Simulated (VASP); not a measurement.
# BN (R3m) in VASP: notebook, part 2 of 2

VASP 6.6.1.

### 4 Single point, LDA (6.42 Å³/atom)

This run uses another cell than the first one, of 6.42 Å³/atom.

File INCAR:

```
SYSTEM = BN
PREC = Accurate
ENCUT = 600
EDIFF = 1E-6
ISMEAR = 0
SIGMA = 0.05
LREAL = .False.
LASPH = .True.
NELM = 120
ALGO = Normal
ISIF = 2
LWAVE = .False.
LCHARG = .False.
GGA = CA
NBANDS = 11
GGA_COMPAT = .False.
```

File KPOINTS:

```
regular mesh
0
Gamma
  12 12 12
  0 0 0
```

File POSCAR:

```
BN
1.0
    0.0000000000      1.7856916957      1.7856916957
    1.7856916957      0.0000000000      1.7856916957
    1.9383088126      1.9383088126     -0.1526171169
B N
1 1
Direct
    0.0000000000      0.0000000000      0.0000000000
    0.7500000000      0.7500000000      0.7500000000
```

Potentials or basis: VASP PAW LDA potentials, release 64 (B, N).

Started as:

```bash
$ cat potpaw_LDA.64/B/POTCAR potpaw_LDA.64/N/POTCAR > POTCAR
$ mpirun -np 1 vasp_std > vasp.out
```

OUTCAR:

```text
SYSTEM = BN
   PREC = Accurate
   ENCUT = 600
   EDIFF = 1E-6
   ISMEAR = 0
   LREAL = .False.
   LASPH = .True.
   NELM = 120
   ISIF = 2
   GGA = CA

 ion  position               nearest neighbor table
   1  0.000  0.000  0.000-   2 1.57   2 1.57   2 1.57   2 1.74
   2  0.750  0.750  0.750-   1 1.57   1 1.57   1 1.57   1 1.74

  LATTYP: Found a trigonal (rhomboedric) cell.
 ALAT       =     2.7454278520
 COS(alpha) =     0.5769488427

  Lattice vectors:

 A1 = (   1.9383088126,   0.1526171169,  -1.9383088126)
 A2 = (   0.1526171169,   1.9383088126,  -1.9383088126)
 A3 = (   1.9383088126,   1.9383088126,  -0.1526171169)

Analysis of symmetry for initial positions (statically):
=====================================================================
 Subroutine PRICEL returns:
 Original cell was already a primitive cell.

 Routine SETGRP: Setting up the symmetry group for a
 trigonal (rhombohedral) supercell.

 Subroutine GETGRP returns: Found  6 space group operations
 (whereof  6 operations were pure point group operations)
 out of a pool of 12 trial point group operations.

[... 172 lines left out ...]
      2       5.8452      2.00000
      3       6.5985      2.00000
      4       6.5985      2.00000
      5      11.3323      0.00000
      6      15.7021      0.00000
      7      15.7021      0.00000
      8      17.2038      0.00000
      9      29.2612      0.00000
     10      32.7490      0.00000
     11      33.3740      0.00000
[... 309 lines left out ...]
 k-point    24 :      -0.4167    0.1667    0.0000
  band No.  band energies     occupation
      1      -8.2512      2.00000
      2      -2.9132      2.00000
      3       2.3856      2.00000
      4       3.7872      2.00000
      5      14.0494      0.00000
      6      16.4124      0.00000
      7      18.2848      0.00000
      8      21.5304      0.00000
      9      26.2927      0.00000
     10      29.5704      0.00000
     11      31.5764      0.00000

 [... further k-points ...]

------------------------ aborting loop because EDIFF is reached ----------------------------------------

  FORCE on cell =-STRESS in cart. coord.  units (eV):
  Direction    XX          YY          ZZ          XY          YZ          ZX
  --------------------------------------------------------------------------------------
  -------------------------------------------------------------------------------------
  Total       -2.4733794     -2.4733794     -2.4733794     -2.1824978      2.1824978      2.1824978
  in kB     -308.4365139   -308.4365139   -308.4365139   -272.1628708    272.1628708    272.1628708
  external PRESSURE =    -308.4365139 kB  Pullay stress =       0.0000000 kB

 VOLUME and BASIS-vectors are now :
 -----------------------------------------------------------------------------
  energy-cutoff  :      600.00
  volume of cell :       12.85
      direct lattice vectors                 reciprocal lattice vectors
     0.000000000  1.785691696  1.785691696    -0.269397723  0.290609361  0.269397723
     1.785691696  0.000000000  1.785691696     0.290609361 -0.269397723  0.269397723
     1.938308813  1.938308813 -0.152617117     0.248186086  0.248186086 -0.248186086

 POSITION                                       TOTAL-FORCE (eV/Angst)
 -----------------------------------------------------------------------------------
      0.00000      0.00000      0.00000        -0.505199     -0.505199      0.505199
      2.79300      2.79300      2.56407         0.505199      0.505199     -0.505199
 -----------------------------------------------------------------------------------
    total drift:                                0.000099      0.000099     -0.000100

  FREE ENERGIE OF THE ION-ELECTRON SYSTEM (eV)
  ---------------------------------------------------
  free  energy   TOTEN  =       -18.9839588365 eV

  energy  without entropy=      -18.9839588365  energy(sigma->0) =      -18.98395884
```

Run time: 15 s. Hardware: 1 thread of Intel Xeon Platinum 8375C at 2.90GHz (Ice Lake), shared host; peak memory 0.14 GiB.

Results:

```
Free energy            : -18.9840 eV
Pressure               : -30.8 GPa
Largest force          : 0.875 eV/Å
Band gap on the k mesh : 3.72 eV (least direct gap 4.73 eV)
```

Forces in eV/Å, atoms in the order of the input:
```
B   -0.505 -0.505  0.505
N    0.505  0.505 -0.505
```

Caveat: the cell stands under tension. A k mesh can miss the band edges.

### 5 Single point, LDA (6.42 Å³/atom)

This run uses another cell than the first one, of 6.42 Å³/atom.

File INCAR:

```
SYSTEM = BN
ALGO     = Normal         ! electronic algorithm
EDIFF    = 1E-6           ! SCF threshold, eV
ENCUT    = 600            ! plane-wave cutoff, eV
GGA_COMPAT= .False.      
ISIF     = 2              ! what is computed and relaxed
ISMEAR   = 0              ! smearing method
LASPH    = .True.         ! aspherical terms in the spheres
LCHARG   = .True.         ! write CHGCAR
LELF     = .True.         ! ELF
LREAL    = .False.        ! projectors in reciprocal space
LVHAR    = .True.       
LWAVE    = .False.        ! write WAVECAR
NBANDS   = 11             ! bands
NELM     = 120            ! most SCF steps
PREC     = Accurate       ! precision mode
SIGMA    = 0.05           ! smearing width, eV
```

File KPOINTS:

```
k-points
0
Gamma
  12 12 12
  0 0 0
```

File POSCAR:

```
BN
1.0
    0.0000000000      1.9351973544      1.9351973544
    1.9351973544      0.0000000000      1.9351973544
    1.7886384081      1.7886384081      0.1465589463
B N
1 1
Direct
    0.0000000000      0.0000000000      0.0000000000
    0.7500000000      0.7500000000      0.7500000000
```

Started as:

```bash
$ cat potpaw_LDA.64/B/POTCAR potpaw_LDA.64/N/POTCAR > POTCAR
$ mpirun -np 1 vasp_std > vasp.out
```

Run time: 16 s. Hardware: 1 thread of Intel Xeon Platinum 8375C at 2.90GHz (Ice Lake), shared host; peak memory 0.14 GiB.

Results (log left out):

```yaml
Free_energy: -18.9628 eV
Pressure: -30.1 GPa
Largest_force: 0.405 eV/Å
Band_gap_on_the_k_mesh: 3.95 eV (least direct gap 7.20 eV)
```

Forces on the atoms (eV/Å):
```
B   -0.234 -0.234  0.234
N    0.234  0.234 -0.234
```

Stress tensor (GPa, compression positive):
```
-30.08  30.47 -30.47
 30.47 -30.08 -30.47
-30.47 -30.47 -30.08
```

Levels at points of the mesh, in eV from the valence-band top:
```csv
k point,band 1,band 2,band 3,band 4,band 5,band 6,band 7,band 8
"(0.00, 0.00, 0.00)",-19.15,0.00,0.00,0.00,7.20,7.38,7.38,12.65
"(0.50, 0.00, 0.00)",-15.57,-10.03,-1.61,-1.24,9.01,9.31,12.14,14.44
"(0.50, 0.50, 0.00)",-14.01,-8.33,-5.18,-3.63,3.95,9.24,15.59,16.26
"(0.00, 0.00, 0.50)",-14.35,-9.55,-2.59,-2.59,7.30,9.33,9.33,14.26
```

Caveat: the cell stands under tension. A k mesh can miss the band edges.

### 6 Overview

```csv
cell,gap on the mesh (eV),pressure (GPa),largest force (eV/Å)
"a = 2.704, b = 2.704, c = 2.503 Å, angles 57.3, 57.3, 60.0°, 2 atoms",3.97,-19.3,0.66
"a = 2.495, b = 2.495, c = 2.712 Å, angles 62.6, 62.6, 60.0°, 2 atoms",3.74,-20.2,0.69
"a = 2.525, b = 2.525, c = 2.745 Å, angles 62.6, 62.6, 60.0°, 2 atoms",3.72,-30.8,0.88
"a = 2.737, b = 2.737, c = 2.534 Å, angles 57.3, 57.3, 60.0°, 2 atoms",3.95,-30.1,0.41
```

Alike in all rows: task single point; level LDA; potentials or basis VASP PAW LDA potentials, release 64 (B, N); no spin polarisation; k mesh 12 × 12 × 12; cutoff (eV) 600; smearing gaussian 0.05 eV.

Caveats: the cell stands under tension.

Total energies depend on the potentials used, so only differences within one code and one set of settings carry meaning.
